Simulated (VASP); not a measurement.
Set up this calculation in VASP 6.6.1, as the native input.

```yaml
Task: single point
Functional: PBE
Potentials_or_basis: VASP PAW PBE potentials, release 64 (K_sv, H_h, F_h)
Cutoff: 1350 eV
k_mesh: 4 × 4 × 1
Occupations: gaussian, width 0.1 eV
Spin: no spin polarisation
Dipole_correction: no
Further_INCAR_settings: ALGO = Normal; EDIFF = 1e-06; NBANDS = 38
```

The structure of K3HF4 lies in POSCAR:

```
K3HF4
1.0
    3.4101023998      0.0087228016     -0.0191170067
    0.0086269631      3.5996487623     -0.0044006513
   -0.0626642341     -0.0140064881     11.5058167299
K H F
3 1 4
Direct
   -0.0042040712     -0.0582711978      0.6983188866
    0.0050318068     -0.0658564189      0.2675126502
    0.0014016684      0.4368328376     -0.0205232956
    0.4965522680      0.4384800233      0.5013237579
    0.5077796480      0.4340839766      0.1569600814
    0.5001737365      0.4356054106      0.4092434672
    0.5000601145     -0.0627043587      0.8758544310
    0.4932048289      0.4418297270      0.6113100214
```

These files were run (other wordings do the same):

INCAR

```
SYSTEM = K3HF4
ALGO = Normal
EDIFF = 1E-6
ENCUT = 1350
GGA = PE
GGA_COMPAT = .False.
ISIF = 2
ISMEAR = 0
LASPH = .True.
LCHARG = .False.
LREAL = .False.
LWAVE = .False.
NBANDS = 38
NELM = 120
PREC = Accurate
SIGMA = 0.1
```

KPOINTS

```
k-points
0
Gamma
  4 4 1
  0 0 0
```

Potentials or basis: VASP PAW PBE potentials, release 64 (K_sv, H_h, F_h).

Command:

```console
$ cat potpaw_PBE.64/K_sv/POTCAR potpaw_PBE.64/H_h/POTCAR potpaw_PBE.64/F_h/POTCAR > POTCAR
$ mpirun -np 1 vasp_std > vasp.out
```

It gave:

| Property | Result |
| --- | --- |
| Pressure | -0.1 GPa |
| Largest force | 0.051 eV/Å |
| Band gap on the k mesh | 5.41 eV |

Caveat: the k points lie up to 0.55 Å⁻¹ apart.

Wall time 4.1 min on 1 thread of AMD EPYC 7R43 64-Core Processor (Zen 3) (shared host), peak memory 0.66 GiB.
